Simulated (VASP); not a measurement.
# Sb: electric field gradients with PBEsol

Crystal: Sb.

```
Sb
1.0
    -1.50500    1.50500    2.40560
     1.50500   -1.50500    2.40560
     1.50500    1.50500   -2.40560
Sb
1
Direct
  0.00000 0.00000 0.00000
```

This cell differs from its parent crystal: zz strain of -3 %.

```json
{
  "Program": "VASP 6.6.1",
  "Task": "electric field gradients",
  "Functional": "PBEsol",
  "Potentials or basis": "VASP PAW PBE potentials, release 64 (Sb)",
  "Cutoff": "400 eV",
  "k mesh": "19 × 19 × 19",
  "Occupations": "fermi-dirac, width 0.05 eV",
  "Spin": "no spin polarisation",
  "Dipole correction": "no",
  "Further INCAR settings": "ALGO = Normal; EDIFF = 1e-08; NBANDS = 8"
}
```

- Pressure: 19.3 GPa
- Band gap on the k mesh: zero (an odd number of electrons rules out a gap without spin polarisation)
- Largest electric field gradient by atom: Sb +26.1 V/Å²

Stress tensor (GPa, compression positive):
```
19.42  0.00  0.00
 0.00 19.42  0.00
 0.00  0.00 19.15
```

Levels at points of the mesh, in eV from the Fermi level:
```
           k point  band 1  band 2  band 3  band 4  band 5
(0.00, 0.00, 0.00)  -14.84    6.93    6.97    6.97   10.32
```

Electric field gradients, principal values (V/Å²):
```tsv
atom	least	middle	greatest (by size)
1 Sb	-13.038	-13.038	26.076
```

Wall time 69 s on 1 thread of Intel Xeon 8259CL, with other jobs on the host, peak memory 0.19 GiB.

Caveat: the cell differs from its parent crystal (zz strain of -3 %); the cell stands under pressure; without QUAD_EFG the Cq values of the log hold for a quadrupole moment of 1 mb, not for the nuclei; the PAW data sets were made with another functional, which shifts forces and pressure a little; spin-orbit coupling is left out, which moves the levels of the heavy elements; an odd number of electrons without spin polarisation forces a metal; a magnetic or distorted state may lie lower.
